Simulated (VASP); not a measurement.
Write the native input for VASP 6.6.1 that does the following.

| Quantity | Value |
| --- | --- |
| Task | relaxation of the atoms |
| Functional | PBE |
| Potentials or basis | VASP PAW PBE potentials, release 64 (Al, N) |
| Cutoff | 520 eV |
| k mesh | 9 × 9 × 1 |
| Occupations | gaussian, width 0.1 eV |
| Spin | no spin polarisation |
| Dipole correction | yes |
| Atoms held fixed (from 0) | [0, 1, 2, 3, 4, 5, 6, 7] |
| Further INCAR settings | ALGO = Normal; EDIFF = 1e-06; IBRION = 2; EDIFFG = -0.025; NSW = 36 |
| Atoms held along some axes (from 0) | atom 8 along a and b |

The structure of Al8N lies in POSCAR:

```
Al8N
1.0
    2.8535431553      0.0000000000      0.0000000000
   -1.4267715776      2.4712408633      0.0000000000
    0.0000000000      0.0000000000     31.9749291745
Al N
8 1
Selective dynamics
Direct
    0.3333333333      0.6666666667      0.1250980097  F F F
    0.0000000000      0.0000000000      0.1984481219  F F F
    0.6666666667      0.3333333333      0.2717982342  F F F
    0.0000000000      0.0000000000      0.3451483464  F F F
    0.3333333333      0.6666666667      0.4179223923  F F F
    0.0000000000      0.0000000000      0.4916598226  F F F
    0.6666666667      0.3333333333      0.5654146322  F F F
    0.0000000000      0.0000000000      0.6403432221  F F F
    0.3333333333      0.6666666667      0.6648646072  F F T
```

The input as run:

INCAR

```
PREC     = Accurate       # precision mode
ENCUT    = 520            # plane-wave cutoff, eV
EDIFF    = 1E-6           # SCF threshold, eV
ISMEAR   = 0              # smearing method
SIGMA    = 0.1            # smearing width, eV
LREAL    = F              # projectors in reciprocal space
LASPH    = T              # aspherical terms in the spheres
NELM     = 80             # most SCF steps
ALGO     = Normal         # electronic algorithm
ISIF     = 2              # what is computed and relaxed
LWAVE    = F              # write WAVECAR
LCHARG   = F              # write CHGCAR
LDIPOL   = T            
IDIPOL   = 3            
DIPOL    = 0.5 0.5 0.413
GGA      = PE             # functional
IBRION   = 2              # ionic algorithm
NSW      = 36             # ionic steps
EDIFFG   = -0.025         # ionic threshold
```

KPOINTS

```
Automatic mesh
0
Gamma
  9 9 1
```

Potentials or basis: VASP PAW PBE potentials, release 64 (Al, N).

Command:

```console
$ cat potpaw_PBE.64/Al/POTCAR potpaw_PBE.64/N/POTCAR > POTCAR
$ mpirun -np 1 vasp_std > vasp.out
```

Results of the run:

The energy gained by relaxing is 50.7 meV/atom. The ionic steps are 5.

Caveat: the highest band is partly filled, so the run has too few bands.

Run time: 12 min on 1 thread of Intel(R) Xeon(R) Processor (Emerald Rapids), with other jobs on the host, peak memory 0.4 GiB.
